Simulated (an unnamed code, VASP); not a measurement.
Given: the input of a run of the unnamed code on CaF2.

input.yaml

```yaml
crystal:
  lattice:
    - [0.0, 2.6752496629, 2.6752496629]
    - [2.6752496629, 0.0, 2.6752496629]
    - [2.6752496629, 2.6752496629, 0.0]
  atoms:
    - { symbol: Ca, position: [0.0, 0.0, 0.0] }
    - { symbol: F, position: [0.75, 0.75, 0.75] }
    - { symbol: F, position: [0.25, 0.25, 0.25] }
kpoints:
  mp_grid: { grid: [8, 8, 8] }
scf:
  occupations: { method: fermi_dirac, width: 0.05 }
hamiltonian:
  xc: pbesol
  pseudopotentials: { kind: all_electron, lapw: { basis_error: 0.002 } }
output:
  forces: true
  stress: true
  eigenvalues: true
```

Potentials or basis: all-electron LAPW, scalar-relativistic.

The run is started by

```sh
$ dft run input.yaml --threads 2 --pin off --max-ram 6144MiB --backend cpu --events-out ev --progress --plain --runs-dir out
```

Task: Set up the same calculation for VASP 6.6.1. Potentials there: VASP PAW PBE potentials, release 64 (Ca_sv, F).

Result: As run (the cutoff follows the program's own potentials):

Contents of INCAR:

```
SYSTEM = CaF2
ALGO = Normal
EDIFF = 1E-6
ENCUT = 600
GGA = PS
GGA_COMPAT = .FALSE.
ISIF = 2
ISMEAR = -1
LASPH = .TRUE.
LCHARG = .FALSE.
LREAL = .FALSE.
LWAVE = .FALSE.
NBANDS = 19
NELM = 120
PREC = Accurate
SIGMA = 0.05
```

KPOINTS

```
k-points
0
G
  8 8 8
  0 0 0
```

POSCAR

```
CaF2
1.0
    0.0000000000      2.6752496629      2.6752496629
    2.6752496629      0.0000000000      2.6752496629
    2.6752496629      2.6752496629      0.0000000000
Ca F
1 2
Direct
    0.0000000000      0.0000000000      0.0000000000
    0.7500000000      0.7500000000      0.7500000000
    0.2500000000      0.2500000000      0.2500000000
```

Potentials or basis: VASP PAW PBE potentials, release 64 (Ca_sv, F).

Run with:

```sh
$ cat potpaw_PBE.64/Ca_sv/POTCAR potpaw_PBE.64/F/POTCAR > POTCAR
$ mpirun -np 1 vasp_std > vasp.out
```

Both were run:

|  | VASP | unnamed code | unnamed code less VASP |
| --- | --- | --- | --- |
| gap on the k mesh at the Fermi level (eV) | 7.46 | 7.47 | +0.013 |
| least direct gap on the mesh (eV) | 7.72 | 7.74 | +0.013 |
| pressure (GPa) | 4.1 | 3.7 | -0.41 |

VASP's potentials were made for PBE, not for PBEsol. The unnamed code ran all-electron here, and VASP with PAW potentials.

Run times:

|  | unnamed code | VASP |
| --- | --- | --- |
| wall time | 6.1 s | not given |
| run on | 2 threads | 1 core |
| processor | AMD EPYC 7R43 (Zen 3) | Intel Xeon 8259CL |
| launch command | `dft run input.yaml --threads 2 --pin off --max-ram 6144MiB --backend cpu --events-out ev --progress --plain --runs-dir out` | `mpirun -np 1 vasp_std > vasp.out` |

Each time is that of a single run on a shared host, so it is rough. A time includes anything else that the run computed. The unnamed code was a development build.
